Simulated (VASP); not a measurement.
Write the native input for VASP 6.6.1 that does the following.

```yaml
Task: single point
Functional: LDA
Potentials_or_basis: VASP PAW LDA potentials, release 64 (Mg, Se)
Cutoff: 600 eV
k_mesh: 8 × 8 × 8
Occupations: gaussian, width 0.02 eV
Spin: no spin polarisation
Dipole_correction: no
Further_INCAR_settings: ALGO = Normal; EDIFF = 1e-06; NBANDS = 11
```

The structure of MgSe lies in POSCAR:

```
MgSe
1.0
    0.0000000000      2.9356323547      2.9356323547
    2.9356323547      0.0000000000      2.9356323547
    2.9356323547      2.9356323547      0.0000000000
Mg Se
1 1
Direct
    0.0000000000      0.0000000000      0.0000000000
    0.2500000000      0.2500000000      0.2500000000
```

One way to write it, as run:

INCAR

```
SYSTEM = MgSe
ALGO = Normal ; EDIFF = 1E-6
ENCUT = 600 ; GGA_COMPAT = .False.
ISIF = 2 ; ISMEAR = 0
LASPH = .True. ; LCHARG = .False.
LREAL = .False. ; LWAVE = .False.
NBANDS = 11 ; NELM = 120
PREC = Accurate ; SIGMA = 0.02
```

KPOINTS

```
k-points
0
Gamma
  8 8 8
  0 0 0
```

Potentials or basis: VASP PAW LDA potentials, release 64 (Mg, Se).

Command:

```sh
$ cat potpaw_LDA.64/Mg/POTCAR potpaw_LDA.64/Se/POTCAR > POTCAR
$ mpirun -np 1 vasp_std > vasp.out
```

It gave:

The pressure is -0.2 GPa and the band gap on the k mesh is 2.57 eV.

Wall time 20 s on 1 thread of Intel Xeon 8259CL (shared host), peak memory 0.18 GiB.
